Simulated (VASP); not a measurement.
# As (P6/mmm) in VASP: single point with PBE

Aim: the single point of As with PBE.

Program: VASP 6.6.1. These are calculated values, not measurements. Logs are shortened: lines on timing, memory, paths and dates and some standing lists are left out, and cuts for length are marked.

**1. The cell of the first run**

Symmetry: P6/mmm, No. 191, hexagonal system. The conventional cell has a = 3.878 Å, b = 3.878 Å, c = 2.287 Å, α = 90.00°, β = 90.00°, γ = 120.00°. Within 3.0 Å of As (site symmetry 6/mmm) lie 14 As at 2.29 to 2.51 Å. Within 3.0 Å of As (site symmetry -6m2) lie 11 As at 2.24 to 2.51 Å.

This isn't the form of As at room conditions, which is rhombohedral.

**2. Single point, PBE**

File INCAR:

```
SYSTEM = As
ALGO = Normal
EDIFF = 1E-6
ENCUT = 510
GGA = PE
GGA_COMPAT = .FALSE.
ISIF = 2
ISMEAR = -1
LASPH = .TRUE.
LCHARG = .TRUE.
LELF = .TRUE.
LREAL = .FALSE.
LVHAR = .TRUE.
LWAVE = .FALSE.
NBANDS = 30
NELM = 120
PREC = Accurate
SIGMA = 0.08
```

File KPOINTS:

```
k-points
0
G
  10 10 13
  0 0 0
```

File POSCAR:

```
As
1.0
    3.8780468031      0.0000000000      0.0000000000
   -1.9390234015      3.3584870485      0.0000000000
    0.0000000000      0.0000000000      2.2867343530
As
3
Direct
    0.0000000000      0.0000000000      0.0000000000
    0.3333333333      0.6666666667      0.5000000000
    0.6666666667      0.3333333333      0.5000000000
```

Potentials or basis: VASP PAW PBE potentials, release 64 (As_d).

Run with:

```bash
$ cat potpaw_PBE.64/As_d/POTCAR > POTCAR
$ mpirun -np 1 vasp_std > vasp.out
```

OUTCAR:

```text
SYSTEM = As
   EDIFF = 1E-6
   ENCUT = 510
   GGA = PE
   ISIF = 2
   ISMEAR = -1
   LASPH = .TRUE.
   LREAL = .FALSE.
   NELM = 120
   PREC = Accurate

 ion  position               nearest neighbor table
   1  0.000  0.000  0.000-   2 2.51   3 2.51   2 2.51   3 2.51   2 2.51   2 2.51   3 2.51   3 2.51
                             3 2.51   3 2.51   2 2.51   2 2.51
   2  0.333  0.667  0.500-   3 2.24   3 2.24   3 2.24   1 2.51   1 2.51   1 2.51   1 2.51   1 2.51
                             1 2.51
   3  0.667  0.333  0.500-   2 2.24   2 2.24   2 2.24   1 2.51   1 2.51   1 2.51   1 2.51   1 2.51
                             1 2.51

  LATTYP: Found a hexagonal cell.
 ALAT       =     3.8780468031
 C/A-ratio  =     0.5896613602

  Lattice vectors:

 A1 = (   3.8780468031,   0.0000000000,   0.0000000000)
 A2 = (  -1.9390234015,   3.3584870485,   0.0000000000)
 A3 = (   0.0000000000,   0.0000000000,   2.2867343530)

Analysis of symmetry for initial positions (statically):
=====================================================================
 Subroutine PRICEL returns:
 Original cell was already a primitive cell.

 Routine SETGRP: Setting up the symmetry group for a
 hexagonal supercell.

 Subroutine GETGRP returns: Found 24 space group operations
 (whereof 24 operations were pure point group operations)
 out of a pool of 24 trial point group operations.

The static configuration has the point symmetry D_6h.

Analysis of symmetry for dynamics (positions and initial velocities):
=====================================================================
 Subroutine PRICEL returns:
 Original cell was already a primitive cell.

 Routine SETGRP: Setting up the symmetry group for a
 hexagonal supercell.

 Subroutine GETGRP returns: Found 24 space group operations
 (whereof 24 operations were pure point group operations)
 out of a pool of 24 trial point group operations.

The dynamic configuration has the point symmetry D_6h.

 Subroutine INISYM returns: Found 24 space group operations
 (whereof 24 operations are pure point group operations),
 and found     1 'primitive' translations

----------------------------------------------------------------------------------------

                                     Primitive cell

  volume of cell :      29.7833

  direct lattice vectors                    reciprocal lattice vectors
     3.878046803  0.000000000  0.000000000     0.257861767  0.148876560  0.000000000
    -1.939023402  3.358487048  0.000000000     0.000000000  0.297753121  0.000000000
     0.000000000  0.000000000  2.286734353     0.000000000  0.000000000  0.437304840

  length of vectors
     3.878046803  3.878046803  2.286734353     0.297753121  0.297753121  0.437304840

  position of ions in fractional coordinates (direct lattice)
     0.000000000  0.000000000  0.000000000
     0.333333333  0.666666667  0.500000000
     0.666666667  0.333333333  0.500000000

  ion indices of the primitive-cell ions
   primitive index   ion index
                 1           1
                 2           2
                 3           3

----------------------------------------------------------------------------------------

 KPOINTS: k-points

Automatic generation of k-mesh.
 Grid dimensions read from file:
 generate k-points for:   10   10   13

 Generating k-lattice:

  Cartesian coordinates                     Fractional coordinates (reciprocal lattice)
     0.025786177  0.014887656  0.000000000     0.100000000  0.000000000  0.000000000
     0.000000000  0.029775312  0.000000000     0.000000000  0.100000000  0.000000000
     0.000000000  0.000000000  0.033638834     0.000000000  0.000000000  0.076923077

  Length of vectors
     0.029775312  0.029775312  0.033638834

  Shift w.r.t. Gamma in fractional coordinates (k-lattice)
     0.000000000  0.000000000  0.000000000

 Subroutine IBZKPT returns following result:
 ===========================================

 Found     98 irreducible k-points:

 Following reciprocal coordinates:
            Coordinates               Weight
  0.000000  0.000000  0.000000      1.000000
  0.100000  0.000000  0.000000      6.000000
  0.200000  0.000000  0.000000      6.000000
  0.300000  0.000000  0.000000      6.000000
  0.400000  0.000000  0.000000      6.000000
  0.500000  0.000000  0.000000      3.000000
[... 16 lines left out ...]
  0.300000  0.100000  0.076923     24.000000
  0.400000  0.100000  0.076923     24.000000
 [... further k-points ...]
   k-points           NKPTS =     98   k-points in BZ     NKDIM =     98   number of bands    NBANDS=     30
   number of dos      NEDOS =    301   number of ions     NIONS =      3
   total plane-waves  NPLWV =  16200
   dimension x,y,z NGX =    30 NGY =   30 NGZ =   18
   dimension x,y,z NGXF=    60 NGYF=   60 NGZF=   36
   ions per type =               3
   NGX,Y,Z   is equivalent  to a cutoff of  12.86, 12.86, 13.09 a.u.
   NGXF,Y,Z  is equivalent  to a cutoff of  25.72, 25.72, 26.17 a.u.
 SYSTEM =  As
   PREC   = accura    normal or accurate (medium, high low for compatibility)
   ISTART =      0    job   : 0-new  1-cont  2-samecut
   ICHARG =      2    charge: 1-file 2-atom 10-const
   ISPIN  =      1    spin polarized calculation?
   LNONCOLLINEAR =      F non collinear calculations
   LSORBIT =      F    spin-orbit coupling
   LASPH  =      T    aspherical Exc in radial PAW
   ENCUT  =  510.0 eV  37.48 Ry    6.12 a.u.   7.14  7.14  4.21*2*pi/ulx,y,z
   NELM   =    120;   NELMIN=  2; NELMDL= -5     # of ELM steps
   EDIFF  = 0.1E-05   stopping-criterion for ELM
   LREAL  =      F    real-space projection
[... 7 lines left out ...]
   TEBEG  =    0.0;   TEEND  =   0.0 temperature during run
   PSTRESS=    0.0 pullay stress
   NELECT =      45.0000    total number of electrons
   NUPDOWN=      -1.0000    fix difference up-down
   EMIN   =  10.00;   EMAX   =-10.00  energy-range for DOS
   EFERMI =   0.00;   METHOD = LEGACY
   ISMEAR =    -1;   SIGMA  =   0.08  broadening in eV -4-tet -1-fermi 0-gaus
   EFERMI_NEDOS =   21; number of points for ismear=-14 and -15
   IALGO  =     38    algorithm
   IMIX   =      4    mixing-type and parameters
     AMIX     =   0.40;   BMIX     =  1.00
     AMIX_MAG =   1.60;   BMIX_MAG =  1.00
  volume/ion in A,a.u.               =       9.93        67.00
  Fermi-wavevector in a.u.,A,eV,Ry     =   1.878545  3.549935 48.014008  3.528930
  Thomas-Fermi vector in A             =   2.922568
   LORBIT       =      0    0 simple, 1 ext, 2 COOP (PROOUT), +10 PAW based schemes
   GGA     = PE    functional components
   LHFCALC =     F    Hartree Fock is set to
   AEXX    =    0.0000 exact exchange contribution
   IVDW    =     0    specifies the selected vdW correction
   LEPSILON=     F    determine dielectric tensor
   LRPA    =     F    only Hartree local field effects (RPA)
 non-spin polarized calculation
  energy-cutoff  :      510.00
  volume of cell :       29.78
 maximum number of plane-waves:       794
 NGX is ok and might be reduce to    30

 number of electron      44.9999931 magnetization

 Free energy of the ion-electron system (eV)
  ---------------------------------------------------
  ext. energy  EPLUGINS =         0.00000000
  ---------------------------------------------------
  free energy    TOTEN  =        -1.93120812 eV

  energy without entropy =       -1.91428744  energy(sigma->0) =       -1.92274778

 E-fermi :  12.8659     XC(G=0): -15.3708

 val. band max:       12.8543394648   @ k =   0.2000   0.2000   0.0769
 cond. band min:      12.8914198601   @ k =   0.3000   0.3000   0.4615
 fundamental gap:      0.0370803953
 Fermi energy:        12.8659358929

 k-point     1 :       0.0000    0.0000    0.0000
  band No.  band energies     occupation
      1     -24.6864      2.00000
      2     -24.4770      2.00000
      3     -24.4451      2.00000
      4     -24.4451      2.00000
      5     -24.3068      2.00000
      6     -24.3068      2.00000
[... 22 lines left out ...]
     29      30.4880      0.00000
     30      30.4880      0.00000

 k-point     2 :       0.1000    0.0000    0.0000
  band No.  band energies     occupation
      1     -24.6834      2.00000
      2     -24.4987      2.00000
      3     -24.4606      2.00000
      4     -24.4350      2.00000
      5     -24.3016      2.00000
      6     -24.2959      2.00000
[... 22 lines left out ...]
     29      29.0643      0.00000
     30      29.8485      0.00000

 k-point     3 :       0.2000    0.0000    0.0000
  band No.  band energies     occupation
      1     -24.6750      2.00000
      2     -24.5356      2.00000
      3     -24.4915      2.00000
      4     -24.4315      2.00000
      5     -24.3037      2.00000
      6     -24.2912      2.00000
[... 22 lines left out ...]
     29      28.3207      0.00000
     30      28.7099      0.00000

 k-point     4 :       0.3000    0.0000    0.0000
  band No.  band energies     occupation
      1     -24.6626      2.00000
      2     -24.5731      2.00000
      3     -24.5204      2.00000
      4     -24.4379      2.00000
      5     -24.3122      2.00000
      6     -24.2844      2.00000
[... 22 lines left out ...]
     29      26.8215      0.00000
     30      28.7106      0.00000

 k-point     5 :       0.4000    0.0000    0.0000
  band No.  band energies     occupation
      1     -24.6478      2.00000
      2     -24.6050      2.00000
      3     -24.5397      2.00000
      4     -24.4454      2.00000
      5     -24.3183      2.00000
      6     -24.2730      2.00000
[... 22 lines left out ...]
     29      25.2858      0.00000
     30      25.6953      0.00000
[... 526 lines left out ...]
     29      27.7257      0.00000
     30      28.3711      0.00000

 k-point    22 :       0.2000    0.1000    0.0769
  band No.  band energies     occupation
      1     -24.6457      2.00000
      2     -24.5424      2.00000
      3     -24.5192      2.00000
      4     -24.4121      2.00000
      5     -24.3222      2.00000
      6     -24.3009      2.00000
[... 22 lines left out ...]
     29      26.8491      0.00000
     30      28.0194      0.00000

 k-point    23 :       0.3000    0.1000    0.0769
  band No.  band energies     occupation
      1     -24.6339      2.00000
      2     -24.5754      2.00000
      3     -24.5425      2.00000
      4     -24.4159      2.00000
      5     -24.3265      2.00000
      6     -24.2922      2.00000
[... 22 lines left out ...]
     29      26.4379      0.00000
     30      27.4638      0.00000

 k-point    24 :       0.4000    0.1000    0.0769
  band No.  band energies     occupation
      1     -24.6199      2.00000
      2     -24.6014      2.00000
      3     -24.5545      2.00000
      4     -24.4199      2.00000
      5     -24.3292      2.00000
      6     -24.2838      2.00000
[... 22 lines left out ...]
     29      26.2300      0.00000
     30      26.5702      0.00000

 [... further k-points ...]

------------------------ aborting loop because EDIFF is reached ----------------------------------------

  FORCE on cell =-STRESS in cart. coord.  units (eV):
  Direction    XX          YY          ZZ          XY          YZ          ZX
  --------------------------------------------------------------------------------------
  -------------------------------------------------------------------------------------
  Total       41.2151244     41.2151244     41.1715626      0.0000000     -0.0000000      0.0000000
  in kB     2217.1483708   2217.1483707   2214.8049849      0.0000000     -0.0000000      0.0000000
  external PRESSURE =    2216.3672421 kB  Pullay stress =       0.0000000 kB

 VOLUME and BASIS-vectors are now :
 -----------------------------------------------------------------------------
  energy-cutoff  :      510.00
  volume of cell :       29.78
      direct lattice vectors                 reciprocal lattice vectors
     3.878046803  0.000000000  0.000000000     0.257861767  0.148876560  0.000000000
    -1.939023402  3.358487048  0.000000000     0.000000000  0.297753121  0.000000000
     0.000000000  0.000000000  2.286734353     0.000000000  0.000000000  0.437304840

 POSITION                                       TOTAL-FORCE (eV/Angst)
 -----------------------------------------------------------------------------------
      0.00000      0.00000      0.00000         0.000000      0.000000      0.000000
     -0.00000      2.23899      1.14337         0.000000      0.000000     -0.000000
      1.93902      1.11950      1.14337        -0.000000      0.000000      0.000000
 -----------------------------------------------------------------------------------
    total drift:                               -0.000000      0.000000      0.000000

  FREE ENERGIE OF THE ION-ELECTRON SYSTEM (eV)
  ---------------------------------------------------
  free  energy   TOTEN  =        -1.9312081171 eV

  energy  without entropy=       -1.9142874403  energy(sigma->0) =       -1.92274778
```

It took 1.8 min on 1 thread of AMD EPYC 7R43 (Zen 3), shared host; peak memory 0.14 GiB.

What came out:

| Quantity | Value |
| --- | --- |
| Free energy | -1.9312 eV |
| Pressure | 221.6 GPa |
| Band gap on the k mesh | zero (an odd number of electrons rules out a gap without spin polarisation) |

Stress tensor (GPa, compression positive):
```
221.71   0.00   0.00
  0.00 221.71   0.00
  0.00   0.00 221.48
```

Caveat: the cell stands under pressure; an odd number of electrons without spin polarisation forces a metal; a magnetic or distorted state may lie lower.

The gap in the log of VASP goes by the Fermi energy; the results here count the filled bands.